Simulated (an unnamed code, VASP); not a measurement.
# Rh: VASP beside the unnamed code

POSCAR

```
Rh
1.0
    2.7035119571      0.0000000000      0.0000000000
   -1.3517559785      2.3413100343      0.0000000000
    0.0000000000      0.0000000000      4.3568814147
Rh
2
Direct
    0.3333333333      0.6666666667      0.2500000000
    0.6666666667      0.3333333333      0.7500000000
```

The input INCAR.step1:

```
PREC = Accurate
ENCUT = 680
ISMEAR = -1
SIGMA = 0.1
LREAL = False
LASPH = True
NELM = 120
NBANDS = 24
GGA = PE
ALGO = Normal
EDIFF = 1E-5
LWAVE = True
LCHARG = False
GGA_COMPAT = False
```

Contents of INCAR.step2:

```
PREC = Accurate
ENCUT = 680
EDIFF = 1E-6
ISMEAR = -1
SIGMA = 0.1
LREAL = False
LASPH = True
NELM = 120
ALGO = Normal
ISIF = 2
LWAVE = False
LCHARG = False
METAGGA = R2SCAN
LMIXTAU = True
NBANDS = 24
ISTART = 1
GGA_COMPAT = False
```

KPOINTS

```
regular mesh
0
Gamma
  15 15 8
```

Input for the unnamed code:

```yaml
crystal:
  lattice:
    - [2.7035119571, 0.0, 0.0]
    - [-1.3517559785, 2.3413100343, 0.0]
    - [0.0, 0.0, 4.3568814147]
  atoms:
    - { symbol: Rh, position: [0.3333333333, 0.6666666667, 0.25] }
    - { symbol: Rh, position: [0.6666666667, 0.3333333333, 0.75] }
hamiltonian:
  xc: r2scan
  pseudopotentials:
    kind: paw
    paw:
      Rh: "pseudopotentials/Rh.paw"
basis:
  ecutwfc: 500
  fft_grid_basis: typed
kpoints:
  mp_grid: { grid: [15, 15, 8], shift: [0, 0, 0] }
magnetization:
  spin_polarized: false
scf:
  occupations: { method: fermi_dirac, width: 0.1 }
  lower_state_search: "off"
output:
  stress: true
  write_density: true
  write_potential: true
  elf: true
  volumetric_format: npy
```

Alike in both runs: task single point; functional r2SCAN; k mesh 15 × 15 × 8; occupations fermi-dirac, width 0.1 eV; no spin polarisation.

|  | VASP | unnamed code |
| --- | --- | --- |
| version | VASP 6.6.1 | unnamed code |
| potentials or method | VASP PAW PBE potentials, release 64 (Rh_sv_GW) | plane waves (500 eV) with PAW, scalar-relativistic |
| plane-wave cutoff (eV) | 680 | 500 |
| valence electrons in the cell | 34 | 34 |

|  | VASP | unnamed code | unnamed code less VASP |
| --- | --- | --- | --- |
| pressure (GPa) | 0.0 | 0.0 | -0.08 |
| traceless stress, the component that is largest in VASP (GPa) | -0.26 | -0.24 | +0.017 |

VASP's potentials were made for PBE, not for r2SCAN. The functional is the same, so the differences come from potentials, cutoffs and numerics.

Cost of the runs:

|  | VASP | unnamed code |
| --- | --- | --- |
| wall time | not given | 16 s |
| run on | 1 core | 1 thread |
| processor | Intel Xeon Platinum 8488C (Sapphire Rapids) | Intel Xeon Platinum 8259CL (Skylake/Cascade Lake) |
| launch command | `mpirun -np 1 vasp_std > vasp.out` | `dft run input.yaml --threads 1 --pin off --max-ram 3584MiB --backend cpu --events-out ev --progress --plain --runs-dir out` |

Each run was timed once on a host shared with other jobs, which can slow it. A time includes anything else that the run computed. The unnamed code was a development build. These times show the scale of the cost.
